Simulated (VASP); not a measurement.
# AcSb (P6_3/mmc) in VASP: notebook

Runs on AcSb. Level: PBE. Tasks: single point, relaxation of shape and atoms at fixed volume.

Program: VASP 6.6.1. These are calculated values, not measurements. Logs are shortened: lines on timing, memory, paths and dates and some standing lists are left out, and cuts for length are marked.

### Step 1. The cell of the first run

The structure is hexagonal, space group P6_3/mmc (No. 194). Conventional cell: a = 5.158 Å, b = 5.158 Å, c = 7.189 Å, α = 90.00°, β = 90.00°, γ = 120.00°. Within 4.6 Å of Ac (site symmetry -3m) lie 6 Sb at 3.48 Å and 2 Ac at 3.59 Å. Within 4.7 Å of Sb (site symmetry -6m2) lie 6 Ac at 3.48 Å and 6 Sb at 4.67 Å.

### Step 2. Single point, PBE

Input file INCAR:

```
PREC = Accurate ; ENCUT = 520
EDIFF = 1E-7 ; ISMEAR = 0
SIGMA = 0.05 ; LREAL = F
LASPH = T ; NELM = 100
ALGO = Normal ; ISIF = 2
LWAVE = F ; LCHARG = F
GGA = PE ; NBANDS = 24
```

Input file KPOINTS:

```
regular mesh
0
Gamma
  4 4 4
```

Input file POSCAR:

```
AcSb
1.0
    5.1580760518      0.0000000000      0.0000000000
   -2.5790380259      4.4670248955      0.0000000000
    0.0000000000      0.0000000000      7.1890952211
Ac Sb
2 2
Direct
    0.0000000000      0.0000000000      0.0000000000
    0.0000000000      0.0000000000      0.5000000000
    0.3333333333      0.6666666667      0.2500000000
    0.6666666667      0.3333333333      0.7500000000
```

Potentials or basis: VASP PAW PBE potentials, release 64 (Ac, Sb).

The run is started by

```bash
cat potpaw_PBE.64/Ac/POTCAR potpaw_PBE.64/Sb/POTCAR > POTCAR
mpirun -np 1 vasp_std > vasp.out
```

OUTCAR:

```text
PREC = Accurate
   ENCUT = 520
   EDIFF = 1E-7
   ISMEAR = 0
   LREAL = F
   LASPH = T
   NELM = 100
   ISIF = 2
   GGA = PE

 ion  position               nearest neighbor table
   1  0.000  0.000  0.000-   3 3.48   4 3.48   3 3.48   4 3.48   4 3.48   3 3.48   2 3.59   2 3.59

   2  0.000  0.000  0.500-   3 3.48   4 3.48   3 3.48   4 3.48   4 3.48   3 3.48   1 3.59   1 3.59

   3  0.333  0.667  0.250-   1 3.48   2 3.48   1 3.48   2 3.48   1 3.48   2 3.48
   4  0.667  0.333  0.750-   1 3.48   2 3.48   1 3.48   2 3.48   1 3.48   2 3.48

  LATTYP: Found a hexagonal cell.
 ALAT       =     5.1580760518
 C/A-ratio  =     1.3937551810

  Lattice vectors:

 A1 = (   5.1580760518,   0.0000000000,   0.0000000000)
 A2 = (  -2.5790380259,   4.4670248955,   0.0000000000)
 A3 = (   0.0000000000,   0.0000000000,   7.1890952211)

Analysis of symmetry for initial positions (statically):
=====================================================================
 Subroutine PRICEL returns:
 Original cell was already a primitive cell.

 Routine SETGRP: Setting up the symmetry group for a
 hexagonal supercell.

 Subroutine GETGRP returns: Found 24 space group operations
 (whereof 12 operations were pure point group operations)
 out of a pool of 24 trial point group operations.

The static configuration has the point symmetry D_3d.
 The point group associated with its full space group is D_6h.

Analysis of symmetry for dynamics (positions and initial velocities):
=====================================================================
 Subroutine PRICEL returns:
 Original cell was already a primitive cell.

 Routine SETGRP: Setting up the symmetry group for a
 hexagonal supercell.

 Subroutine GETGRP returns: Found 24 space group operations
 (whereof 12 operations were pure point group operations)
 out of a pool of 24 trial point group operations.

The dynamic configuration has the point symmetry D_3d.
 The point group associated with its full space group is D_6h.

 Subroutine INISYM returns: Found 24 space group operations
 (whereof 12 operations are pure point group operations),
 and found     1 'primitive' translations

----------------------------------------------------------------------------------------

                                     Primitive cell

  volume of cell :     165.6458

  direct lattice vectors                    reciprocal lattice vectors
     5.158076052  0.000000000  0.000000000     0.193870736  0.111931322  0.000000000
    -2.579038026  4.467024895  0.000000000     0.000000000  0.223862643  0.000000000
     0.000000000  0.000000000  7.189095221     0.000000000  0.000000000  0.139099562

  length of vectors
     5.158076052  5.158076052  7.189095221     0.223862643  0.223862643  0.139099562

  position of ions in fractional coordinates (direct lattice)
     0.000000000  0.000000000  0.000000000
     0.000000000  0.000000000  0.500000000
     0.333333333  0.666666667  0.250000000
     0.666666667  0.333333333  0.750000000

  ion indices of the primitive-cell ions
   primitive index   ion index
                 1           1
                 2           2
                 3           3
                 4           4

----------------------------------------------------------------------------------------

 KPOINTS: regular mesh

Automatic generation of k-mesh.
 Grid dimensions read from file:
 generate k-points for:    4    4    4

 Generating k-lattice:

  Cartesian coordinates                     Fractional coordinates (reciprocal lattice)
     0.048467684  0.027982830  0.000000000     0.250000000  0.000000000  0.000000000
     0.000000000  0.055965661  0.000000000     0.000000000  0.250000000  0.000000000
     0.000000000  0.000000000  0.034774891     0.000000000  0.000000000  0.250000000

  Length of vectors
     0.055965661  0.055965661  0.034774891

  Shift w.r.t. Gamma in fractional coordinates (k-lattice)
     0.000000000  0.000000000  0.000000000

 Subroutine IBZKPT returns following result:
 ===========================================

 Found     12 irreducible k-points:

 Following reciprocal coordinates:
            Coordinates               Weight
  0.000000  0.000000  0.000000      1.000000
  0.250000  0.000000  0.000000      6.000000
  0.500000  0.000000  0.000000      3.000000
  0.250000  0.250000  0.000000      6.000000
  0.000000  0.000000  0.250000      2.000000
  0.250000  0.000000  0.250000     12.000000
  0.500000  0.000000  0.250000      6.000000
  0.250000  0.250000  0.250000     12.000000
  0.000000  0.000000  0.500000      1.000000
  0.250000  0.000000  0.500000      6.000000
  0.500000  0.000000  0.500000      3.000000
  0.250000  0.250000  0.500000      6.000000
   k-points           NKPTS =     12   k-points in BZ     NKDIM =     12   number of bands    NBANDS=     24
   number of dos      NEDOS =    301   number of ions     NIONS =      4
   total plane-waves  NPLWV =  86400
   dimension x,y,z NGX =    40 NGY =   40 NGZ =   54
   dimension x,y,z NGXF=    80 NGYF=   80 NGZF=  108
   ions per type =               2   2
   NGX,Y,Z   is equivalent  to a cutoff of  12.89, 12.89, 12.49 a.u.
   NGXF,Y,Z  is equivalent  to a cutoff of  25.78, 25.78, 24.97 a.u.
 SYSTEM =  unknown system
   PREC   = accura    normal or accurate (medium, high low for compatibility)
   ISTART =      0    job   : 0-new  1-cont  2-samecut
   ICHARG =      2    charge: 1-file 2-atom 10-const
   ISPIN  =      1    spin polarized calculation?
   LNONCOLLINEAR =      F non collinear calculations
   LSORBIT =      F    spin-orbit coupling
   LASPH  =      T    aspherical Exc in radial PAW
   ENCUT  =  520.0 eV  38.22 Ry    6.18 a.u.   9.59  9.59 13.37*2*pi/ulx,y,z
   NELM   =    100;   NELMIN=  2; NELMDL= -5     # of ELM steps
   EDIFF  = 0.1E-06   stopping-criterion for ELM
   LREAL  =      F    real-space projection
   EDIFFG = 0.1E-05   stopping-criterion for IOM
   NSW    =      0    number of steps for IOM
   IBRION =     -1    ionic relax: 0-MD 1-quasi-New 2-CG
   NFREE  =      0    steps in history (QN), initial steepest desc. (CG)
   ISIF   =      2    stress and relaxation
   ISYM   =      2    0-nonsym 1-usesym 2-fastsym
   POTIM  = 0.5000    time-step for ionic-motion
   TEBEG  =    0.0;   TEEND  =   0.0 temperature during run
   PSTRESS=    0.0 pullay stress
   NELECT =      32.0000    total number of electrons
   NUPDOWN=      -1.0000    fix difference up-down
   EMIN   =  10.00;   EMAX   =-10.00  energy-range for DOS
[... 5 lines left out ...]
     AMIX     =   0.40;   BMIX     =  1.00
     AMIX_MAG =   1.60;   BMIX_MAG =  1.00
  volume/ion in A,a.u.               =      41.41       279.46
  Fermi-wavevector in a.u.,A,eV,Ry     =   0.946378  1.788395 12.185808  0.895632
  Thomas-Fermi vector in A             =   2.074370
   LORBIT       =      0    0 simple, 1 ext, 2 COOP (PROOUT), +10 PAW based schemes
   GGA     = PE    functional components
   LHFCALC =     F    Hartree Fock is set to
   AEXX    =    0.0000 exact exchange contribution
   IVDW    =     0    specifies the selected vdW correction
   LEPSILON=     F    determine dielectric tensor
   LRPA    =     F    only Hartree local field effects (RPA)
 non-spin polarized calculation
 Gauss-broadening in eV      SIGMA  =   0.05
  energy-cutoff  :      520.00
  volume of cell :      165.65
 maximum number of plane-waves:      4515
 NGX is ok and might be reduce to    40
   NGX = 19   NGY = 19   NGZ = 27

 number of electron      32.0000000 magnetization

 Free energy of the ion-electron system (eV)
  ---------------------------------------------------
  ext. energy  EPLUGINS =         0.00000000
  ---------------------------------------------------
  free energy    TOTEN  =       -19.62327801 eV

  energy without entropy =      -19.61492723  energy(sigma->0) =      -19.61910262

 E-fermi :   4.6692     XC(G=0):  -8.8688

 val. band max:        4.6555514345   @ k =   0.0000   0.0000   0.2500
 cond. band min:       4.6785198792   @ k =   0.2500   0.0000   0.0000
 fundamental gap:      0.0229684447
 Fermi energy:         4.6691982730

 k-point     1 :       0.0000    0.0000    0.0000
  band No.  band energies     occupation
      1     -30.5424      2.00000
      2     -30.4343      2.00000
      3     -11.2257      2.00000
      4     -10.2325      2.00000
      5     -10.2325      2.00000
      6     -10.0099      2.00000
[... 16 lines left out ...]
     23       7.7148      0.00000
     24       8.7550      0.00000

 k-point     2 :       0.2500    0.0000    0.0000
  band No.  band energies     occupation
      1     -30.5413      2.00000
      2     -30.4335      2.00000
      3     -11.2014      2.00000
      4     -10.3224      2.00000
      5     -10.2491      2.00000
      6     -10.0578      2.00000
[... 16 lines left out ...]
     23       8.8274      0.00000
     24       9.0576      0.00000

 k-point     3 :       0.5000    0.0000    0.0000
  band No.  band energies     occupation
      1     -30.5403      2.00000
      2     -30.4327      2.00000
      3     -11.1767      2.00000
      4     -10.4073      2.00000
      5     -10.2656      2.00000
      6     -10.1047      2.00000
[... 16 lines left out ...]
     23       8.7385      0.00000
     24       8.8400      0.00000
[... 190 lines left out ...]
 k-point    11 :       0.5000    0.0000    0.5000
  band No.  band energies     occupation
      1     -30.4870      2.00000
      2     -30.4870      2.00000
      3     -10.4497      2.00000
      4     -10.4497      2.00000
      5     -10.2604      2.00000
      6     -10.2604      2.00000
[... 16 lines left out ...]
     23       8.2816      0.00000
     24       8.2817      0.00000

 k-point    12 :       0.2500    0.2500    0.5000
  band No.  band energies     occupation
      1     -30.4870      2.00000
      2     -30.4870      2.00000
      3     -10.4499      2.00000
      4     -10.4499      2.00000
      5     -10.2353      2.00000
      6     -10.2353      2.00000
[... 16 lines left out ...]
     23       8.4766      0.00000
     24       8.4766      0.00000

------------------------ aborting loop because EDIFF is reached ----------------------------------------

  FORCE on cell =-STRESS in cart. coord.  units (eV):
  Direction    XX          YY          ZZ          XY          YZ          ZX
  --------------------------------------------------------------------------------------
  -------------------------------------------------------------------------------------
  Total       -4.8068689     -4.8068689      7.8653689      0.0000000      0.0000000      0.0000000
  in kB      -46.4935291    -46.4935291     76.0762908      0.0000000      0.0000000      0.0000000
  external PRESSURE =      -5.6369225 kB  Pullay stress =       0.0000000 kB

 VOLUME and BASIS-vectors are now :
 -----------------------------------------------------------------------------
  energy-cutoff  :      520.00
  volume of cell :      165.65
      direct lattice vectors                 reciprocal lattice vectors
     5.158076052  0.000000000  0.000000000     0.193870736  0.111931322  0.000000000
    -2.579038026  4.467024895  0.000000000     0.000000000  0.223862643  0.000000000
     0.000000000  0.000000000  7.189095221     0.000000000  0.000000000  0.139099562

 POSITION                                       TOTAL-FORCE (eV/Angst)
 -----------------------------------------------------------------------------------
      0.00000      0.00000      0.00000        -0.000000      0.000000      0.000000
      0.00000      0.00000      3.59455        -0.000000      0.000000      0.000000
     -0.00000      2.97802      1.79727         0.000000      0.000000     -0.000000
      2.57904      1.48901      5.39182         0.000000     -0.000000     -0.000000
 -----------------------------------------------------------------------------------
    total drift:                                0.000000     -0.000000     -0.000000

  FREE ENERGIE OF THE ION-ELECTRON SYSTEM (eV)
  ---------------------------------------------------
  free  energy   TOTEN  =       -19.6232780149 eV

  energy  without entropy=      -19.6149272342  energy(sigma->0) =      -19.61910262
```

It took 71 s on 1 thread of Intel Xeon Platinum 8259CL at 2.50GHz (Skylake/Cascade Lake), shared host; peak memory 0.3 GiB.

Results:

```
Free energy            : -19.6233 eV
Pressure               : -0.6 GPa
Band gap on the k mesh : zero (bands 16 and 17 overlap by 0.44 eV)
```

Stress tensor (GPa, compression positive):
```
-4.65  0.00  0.00
 0.00 -4.65  0.00
 0.00  0.00  7.61
```

Levels at points of the mesh, in eV from the Fermi level:
```tsv
k point	band 13	band 14	band 15	band 16	band 17	band 18	band 19	band 20
(0.00, 0.00, 0.00)	-1.69	-0.26	0.27	0.27	0.82	1.11	1.11	2.34
(0.50, 0.00, 0.00)	-1.12	-0.53	-0.38	-0.27	-0.17	2.30	2.96	3.41
(0.00, 0.00, 0.50)	-0.96	-0.96	-0.96	-0.96	2.01	2.01	2.04	2.04
(0.50, 0.00, 0.50)	-0.90	-0.90	-0.30	-0.30	1.74	1.74	3.07	3.07
```

Caveat: the stress differs along the axes, from -5 to 8 GPa; spin-orbit coupling is left out, which moves the levels of the heavy elements.

(Continued in part 2 of 2.)

The gap in the log of VASP goes by the Fermi energy; the results here count the filled bands.